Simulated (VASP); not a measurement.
# Ge (P2_1) in VASP: notebook

The runs below take Ge through single point, with PBE.

Everything below comes from runs of VASP 6.6.1. Logs are shortened: lines on timing, memory, paths and dates and some standing lists are left out, and cuts for length are marked.

### 1 The cell of the first run

It takes space group P2_1 (No. 4, monoclinic). Conventional cell: a = 4.058 Å, b = 6.693 Å, c = 4.058 Å, α = 90.00°, β = 120.00°, γ = 90.00°. Ge (site symmetry 1) has 4 Ge at 2.49 to 2.60 Å within 3.3 Å. Within 3.3 Å of Ge (site symmetry 1) lie 4 Ge at 2.49 to 2.60 Å.

### 2 Single point, PBE (atoms displaced along several vibrational modes)

INCAR reads:

```
SYSTEM = Ge
ALGO = Fast
EDIFF = 1E-6
ENCUT = 520
GGA = PE
ISIF = 2
ISMEAR = 0
KPAR = 4
LASPH = .TRUE.
LCHARG = .TRUE.
LREAL = .FALSE.
LVHAR = .TRUE.
LWAVE = .FALSE.
NBANDS = 66
NELM = 100
PREC = Accurate
SIGMA = 0.15
```

KPOINTS reads:

```
k-points
0
G
  10 6 6
  0 0 0
```

POSCAR reads:

```
Ge
1.0
   -4.0584862901      0.0000000000      0.0000000000
    0.0000000000      0.0000000000     -6.6930647500
    0.0000000000     -7.0295044562      0.0000000000
Ge
8
Direct
    0.0388075723      0.9372088633      0.3781444579
    0.5388075723      0.9372088633      0.8781444579
    0.4611924277      0.4372088633      0.1218555421
   -0.0388075723      0.4372088633      0.6218555421
   -0.0388075723      0.5627911367      0.2885222087
    0.4611924277      0.5627911367      0.7885222087
    0.5388075723      0.0627911367      0.2114777913
    0.0388075723      0.0627911367      0.7114777913
```

Potentials or basis: VASP PAW PBE potentials, release 64 (Ge_d).

Started as:

```
$ cat potpaw_PBE.64/Ge_d/POTCAR > POTCAR
$ mpirun -np 4 vasp_std > vasp.out
```

OUTCAR:

```text
SYSTEM = Ge
   EDIFF = 1E-6
   ENCUT = 520
   GGA = PE
   ISIF = 2
   ISMEAR = 0
   LASPH = .TRUE.
   LREAL = .FALSE.
   NELM = 100
   PREC = Accurate

 ion  position               nearest neighbor table
   1  0.039  0.937  0.378-   7 2.49   7 2.49   8 2.49   5 2.60
   2  0.539  0.937  0.878-   8 2.49   8 2.49   7 2.49   6 2.60
   3  0.461  0.437  0.122-   5 2.49   5 2.49   6 2.49   7 2.60
   4  0.961  0.437  0.622-   6 2.49   6 2.49   5 2.49   8 2.60
   5  0.961  0.563  0.289-   3 2.49   3 2.49   4 2.49   1 2.60
   6  0.461  0.563  0.789-   4 2.49   4 2.49   3 2.49   2 2.60
   7  0.539  0.063  0.211-   1 2.49   1 2.49   2 2.49   3 2.60
   8  0.039  0.063  0.711-   2 2.49   2 2.49   1 2.49   4 2.60

  LATTYP: Found a simple orthorhombic cell.
 ALAT       =     4.0584862901
 B/A-ratio  =     1.6491529776
 C/A-ratio  =     1.7320508076

  Lattice vectors:

 A1 = (  -4.0584862901,   0.0000000000,   0.0000000000)
 A2 = (   0.0000000000,   0.0000000000,  -6.6930647500)
 A3 = (   0.0000000000,  -7.0295044562,   0.0000000000)

Analysis of symmetry for initial positions (statically):
=====================================================================
 Subroutine PRICEL returns following result:

  LATTYP: Found a hexagonal cell.
 ALAT       =     4.0584862901
 C/A-ratio  =     1.6491529776

  Lattice vectors:

 A1 = (  -2.0292431451,  -3.5147522281,   0.0000000000)
 A2 = (  -2.0292431451,   3.5147522281,   0.0000000000)
 A3 = (   0.0000000000,   0.0000000000,  -6.6930647500)

   2 primitive cells build up your supercell.

 Routine SETGRP: Setting up the symmetry group for a
 simple orthorhombic supercell.

 Subroutine GETGRP returns: Found  2 space group operations
 (whereof  1 operations were pure point group operations)
 out of a pool of  8 trial point group operations.

The static configuration has the point symmetry C_1 .
 The point group associated with its full space group is C_2 .

Analysis of symmetry for dynamics (positions and initial velocities):
=====================================================================
 Subroutine PRICEL returns following result:

  LATTYP: Found a hexagonal cell.
 ALAT       =     4.0584862901
 C/A-ratio  =     1.6491529776

  Lattice vectors:

 A1 = (  -2.0292431451,  -3.5147522281,   0.0000000000)
 A2 = (  -2.0292431451,   3.5147522281,   0.0000000000)
 A3 = (   0.0000000000,   0.0000000000,  -6.6930647500)

   2 primitive cells build up your supercell.

[... 117 lines left out ...]
   NFREE  =      0    steps in history (QN), initial steepest desc. (CG)
   ISIF   =      2    stress and relaxation
   ISYM   =      2    0-nonsym 1-usesym 2-fastsym
   POTIM  = 0.5000    time-step for ionic-motion
   TEBEG  =    0.0;   TEEND  =   0.0 temperature during run
   PSTRESS=    0.0 pullay stress
   NELECT =     112.0000    total number of electrons
   NUPDOWN=      -1.0000    fix difference up-down
   EMIN   =  10.00;   EMAX   =-10.00  energy-range for DOS
   EFERMI =   0.00;   METHOD = LEGACY
   ISMEAR =     0;   SIGMA  =   0.15  broadening in eV -4-tet -1-fermi 0-gaus
   EFERMI_NEDOS =   21; number of points for ismear=-14 and -15
   IALGO  =     68    algorithm
   IMIX   =      4    mixing-type and parameters
     AMIX     =   0.40;   BMIX     =  1.00
     AMIX_MAG =   1.60;   BMIX_MAG =  1.00
  volume/ion in A,a.u.               =      23.87       161.07
  Fermi-wavevector in a.u.,A,eV,Ry     =   1.370386  2.589654 25.551165  1.877958
  Thomas-Fermi vector in A             =   2.496177
   LORBIT       =      0    0 simple, 1 ext, 2 COOP (PROOUT), +10 PAW based schemes
   GGA     = PE    functional components
   LHFCALC =     F    Hartree Fock is set to
   AEXX    =    0.0000 exact exchange contribution
   IVDW    =     0    specifies the selected vdW correction
   LEPSILON=     F    determine dielectric tensor
   LRPA    =     F    only Hartree local field effects (RPA)
 non-spin polarized calculation
 RMM-DIIS sequential band-by-band and
 Gauss-broadening in eV      SIGMA  =   0.15
  energy-cutoff  :      520.00
  volume of cell :      190.95
 maximum number of plane-waves:      5186
   NGX = 15   NGY = 25   NGZ = 27

 number of electron     112.0000071 magnetization

 Free energy of the ion-electron system (eV)
  ---------------------------------------------------
  ext. energy  EPLUGINS =         0.00000000
  ---------------------------------------------------
  free energy    TOTEN  =       -35.56909196 eV

  energy without entropy =      -35.56365389  energy(sigma->0) =      -35.56637293

 E-fermi :   4.5963     XC(G=0):  -9.7214

 val. band max:        4.5920556658   @ k =   0.0000   0.0000   0.1667
 cond. band min:       4.6019447064   @ k =   0.5000   0.3333   0.5000
 fundamental gap:      0.0098890406
 Fermi energy:         4.5962805052

 k-point     1 :       0.0000    0.0000    0.0000
  band No.  band energies     occupation
      1     -20.3066      2.00000
      2     -20.3049      2.00000
      3     -20.2986      2.00000
      4     -20.2986      2.00000
      5     -20.2959      2.00000
      6     -20.2948      2.00000
[... 1645 lines left out ...]
     65       9.2435      0.00000
     66       9.6717      0.00000

 [... further k-points ...]

------------------------ aborting loop because EDIFF is reached ----------------------------------------

  FORCE on cell =-STRESS in cart. coord.  units (eV):
  Direction    XX          YY          ZZ          XY          YZ          ZX
  --------------------------------------------------------------------------------------
  -------------------------------------------------------------------------------------
  Total        0.5204875     -0.4892163     -2.6507165     -0.6475191      0.0000000      0.0000000
  in kB        4.3672397     -4.1048540    -22.2412935     -5.4331210      0.0000000      0.0000000
  external PRESSURE =      -7.3263026 kB  Pullay stress =       0.0000000 kB

 VOLUME and BASIS-vectors are now :
 -----------------------------------------------------------------------------
  energy-cutoff  :      520.00
  volume of cell :      190.95
      direct lattice vectors                 reciprocal lattice vectors
    -4.058486290  0.000000000  0.000000000    -0.246397284  0.000000000  0.000000000
     0.000000000  0.000000000 -6.693064750     0.000000000  0.000000000 -0.149408386
     0.000000000 -7.029504456  0.000000000     0.000000000 -0.142257538  0.000000000

 POSITION                                       TOTAL-FORCE (eV/Angst)
 -----------------------------------------------------------------------------------
     -0.15750     -2.65817     -6.27280         0.104712      0.332776      0.360956
     -2.18674     -6.17292     -6.27280         0.104712      0.332776      0.360956
     -1.87174     -0.85658     -2.92627        -0.104712     -0.332776      0.360956
     -3.90099     -4.37134     -2.92627        -0.104712     -0.332776      0.360956
     -3.90099     -2.02817     -3.76680        -0.190543     -0.260981     -0.360956
     -1.87174     -5.54292     -3.76680        -0.190543     -0.260981     -0.360956
     -2.18674     -1.48658     -0.42027         0.190543      0.260981     -0.360956
     -0.15750     -5.00134     -0.42027         0.190543      0.260981     -0.360956
 -----------------------------------------------------------------------------------
    total drift:                               -0.000000      0.000000      0.000051

  FREE ENERGIE OF THE ION-ELECTRON SYSTEM (eV)
  ---------------------------------------------------
  free  energy   TOTEN  =       -35.5690919649 eV

  energy  without entropy=      -35.5636538859  energy(sigma->0) =      -35.56637293
```

stdout:

```text
POSCAR found type information on POSCAR Ge
 POSCAR found :  1 types and       8 ions
 scaLAPACK will be used
 LDA part: xc-table for (Slater+PW92), standard interpolation
 POSCAR, INCAR and KPOINTS ok, starting setup
 FFT: planning ... GRIDC
 FFT: planning ... GRID_SOFT
 FFT: planning ... GRID
 WAVECAR not read
 entering main loop
WARNING in EDDRMM: call to ZHEGV failed, returncode =   8  4     62
WARNING in EDDRMM: call to ZHEGV failed, returncode =   8  4     61
WARNING in EDDRMM: call to ZHEGV failed, returncode =   6  3     57
WARNING in EDDRMM: call to ZHEGV failed, returncode =   6  3     41
WARNING in EDDRMM: call to ZHEGV failed, returncode =   6  3     59
WARNING in EDDRMM: call to ZHEGV failed, returncode =   8  4     58
```

Run time: 4.5 min. Hardware: 4 MPI ranks of Oxide Virtual Turin-like, shared host; peak memory 1 GiB.

What came out:

```yaml
Free_energy: -35.5691 eV
Pressure: -0.7 GPa
Largest_force: 0.502 eV/Å
Band_gap_on_the_k_mesh: zero (filled and empty bands touch)
```

Forces on the atoms (eV/Å):
```
Ge   0.105  0.333  0.361
Ge   0.105  0.333  0.361
Ge  -0.105 -0.333  0.361
Ge  -0.105 -0.333  0.361
Ge  -0.191 -0.261 -0.361
Ge  -0.191 -0.261 -0.361
Ge   0.191  0.261 -0.361
Ge   0.191  0.261 -0.361
```

Levels at points of the mesh, in eV from the Fermi level:
| k point | band 52 | band 53 | band 54 | band 55 | band 56 | band 57 | band 58 | band 59 | band 60 | band 61 |
| --- | --- | --- | --- | --- | --- | --- | --- | --- | --- | --- |
| (0.00, 0.00, 0.00) | -1.55 | -1.34 | -0.67 | -0.33 | -0.13 | 0.15 | 0.16 | 0.63 | 1.38 | 2.45 |
| (0.50, 0.00, 0.00) | -3.97 | -2.75 | -2.75 | -2.16 | -2.16 | 1.41 | 1.41 | 2.82 | 2.82 | 3.81 |
| (0.00, 0.50, 0.00) | -2.18 | -0.93 | -0.93 | -0.83 | -0.83 | 0.37 | 0.37 | 0.40 | 0.40 | 1.94 |
| (0.50, 0.50, 0.00) | -3.72 | -1.99 | -1.99 | -1.99 | -1.99 | 1.32 | 1.32 | 1.32 | 1.32 | 3.93 |
| (0.00, 0.00, 0.50) | -2.27 | -1.21 | -1.21 | -0.84 | -0.84 | 1.05 | 1.05 | 1.35 | 1.35 | 2.83 |
| (0.50, 0.00, 0.50) | -2.70 | -2.62 | -2.40 | -1.84 | -1.59 | 0.65 | 0.77 | 1.09 | 1.35 | 2.71 |
| (0.00, 0.50, 0.50) | -2.72 | -1.74 | -1.74 | -1.74 | -1.74 | 1.20 | 1.20 | 1.20 | 1.20 | 3.23 |
| (0.50, 0.50, 0.50) | -2.52 | -2.15 | -2.15 | -2.03 | -2.03 | 0.21 | 0.21 | 0.35 | 0.35 | 1.97 |

Caveat: the cell differs from its parent crystal (atoms displaced along several vibrational modes); semilocal functionals underestimate gaps, and a narrow one can read as zero.

### 3 Single point, PBE (atoms displaced along several vibrational modes)

INCAR reads:

```
SYSTEM = Ge
PREC     = Accurate       ! precision mode
ENCUT    = 520            ! plane-wave cutoff, eV
EDIFF    = 1E-6           ! SCF threshold, eV
ISMEAR   = 0              ! smearing method
SIGMA    = 0.15           ! smearing width, eV
LREAL    = .False.        ! projectors in reciprocal space
LASPH    = .True.         ! aspherical terms in the spheres
NELM     = 100            ! most SCF steps
ALGO     = Fast           ! electronic algorithm
ISIF     = 2              ! what is computed and relaxed
LWAVE    = .False.        ! write WAVECAR
LCHARG   = .True.         ! write CHGCAR
GGA      = PE             ! functional
LVHAR    = .True.       
NBANDS   = 66             ! bands
KPAR     = 4
```

KPOINTS reads:

```
Automatic mesh
0
Gamma
  10 6 6
  0 0 0
```

POSCAR reads:

```
Ge
1.0
   -4.0584862901      0.0000000000      0.0000000000
    0.0000000000      0.0000000000     -6.6930647500
    0.0000000000     -7.0295044562      0.0000000000
Ge
8
Direct
    0.0581990385      0.9372088633      0.3781444579
    0.5581990385      0.9372088633      0.8781444579
    0.4418009615      0.4372088633      0.1218555421
   -0.0581990385      0.4372088633      0.6218555421
   -0.0581990385      0.5627911367      0.2885222087
    0.4418009615      0.5627911367      0.7885222087
    0.5581990385      0.0627911367      0.2114777913
    0.0581990385      0.0627911367      0.7114777913
```

Potentials or basis: VASP PAW PBE potentials, release 64 (Ge_d).

Started as:

```
$ cat potpaw_PBE.64/Ge_d/POTCAR > POTCAR
$ mpirun -np 4 vasp_std > vasp.out
```

OUTCAR:

```text
SYSTEM = Ge
   PREC = Accurate
   ENCUT = 520
   EDIFF = 1E-6
   ISMEAR = 0
   LREAL = .False.
   LASPH = .True.
   NELM = 100
   ISIF = 2
   GGA = PE

 ion  position               nearest neighbor table
   1  0.058  0.937  0.378-   7 2.49   7 2.49   8 2.49   5 2.63
   2  0.558  0.937  0.878-   8 2.49   8 2.49   7 2.49   6 2.63
   3  0.442  0.437  0.122-   5 2.49   5 2.49   6 2.49   7 2.63
   4  0.942  0.437  0.622-   6 2.49   6 2.49   5 2.49   8 2.63
   5  0.942  0.563  0.289-   3 2.49   3 2.49   4 2.49   1 2.63
   6  0.442  0.563  0.789-   4 2.49   4 2.49   3 2.49   2 2.63
   7  0.558  0.063  0.211-   1 2.49   1 2.49   2 2.49   3 2.63
[... 1887 lines left out ...]
  Total        0.2910332     -0.2668744     -2.9699791     -0.9448524      0.0000000      0.0000000
  in kB        2.4419639     -2.2392557    -24.9201211     -7.9279471      0.0000000      0.0000000
  external PRESSURE =      -8.2391376 kB  Pullay stress =       0.0000000 kB

 VOLUME and BASIS-vectors are now :
 -----------------------------------------------------------------------------
  energy-cutoff  :      520.00
  volume of cell :      190.95
      direct lattice vectors                 reciprocal lattice vectors
    -4.058486290  0.000000000  0.000000000    -0.246397284  0.000000000  0.000000000
     0.000000000  0.000000000 -6.693064750     0.000000000  0.000000000 -0.149408386
     0.000000000 -7.029504456  0.000000000     0.000000000 -0.142257538  0.000000000

 POSITION                                       TOTAL-FORCE (eV/Angst)
 -----------------------------------------------------------------------------------
     -0.23620     -2.65817     -6.27280         0.161433      0.318329      0.413626
     -2.26544     -6.17292     -6.27280         0.161433      0.318329      0.413626
     -1.79304     -0.85658     -2.92627        -0.161433     -0.318329      0.413626
     -3.82229     -4.37134     -2.92627        -0.161433     -0.318329      0.413626
     -3.82229     -2.02817     -3.76680        -0.287524     -0.279674     -0.413626
     -1.79304     -5.54292     -3.76680        -0.287524     -0.279674     -0.413626
     -2.26544     -1.48658     -0.42027         0.287524      0.279674     -0.413626
     -0.23620     -5.00134     -0.42027         0.287524      0.279674     -0.413626
 -----------------------------------------------------------------------------------
    total drift:                                0.000000      0.000000      0.000041

  FREE ENERGIE OF THE ION-ELECTRON SYSTEM (eV)
  ---------------------------------------------------
  free  energy   TOTEN  =       -35.4517725606 eV

  energy  without entropy=      -35.4455861754  energy(sigma->0) =      -35.44867937
```

Run time: 6.8 min. Hardware: 4 MPI ranks of Oxide Virtual Turin-like, shared host; peak memory 0.99 GiB.

Results:

```yaml
Free_energy: -35.4518 eV
Pressure: -0.8 GPa
Largest_force: 0.576 eV/Å
Band_gap_on_the_k_mesh: zero (bands 56 and 57 overlap by 0.15 eV)
```

Forces on the atoms (eV/Å):
```
Ge   0.161  0.318  0.414
Ge   0.161  0.318  0.414
Ge  -0.161 -0.318  0.414
Ge  -0.161 -0.318  0.414
Ge  -0.288 -0.280 -0.414
Ge  -0.288 -0.280 -0.414
Ge   0.288  0.280 -0.414
Ge   0.288  0.280 -0.414
```

Caveat: the cell differs from its parent crystal (atoms displaced along several vibrational modes); semilocal functionals underestimate gaps, and a narrow one can read as zero.

The gap in the log of VASP goes by the Fermi energy; the results here count the filled bands.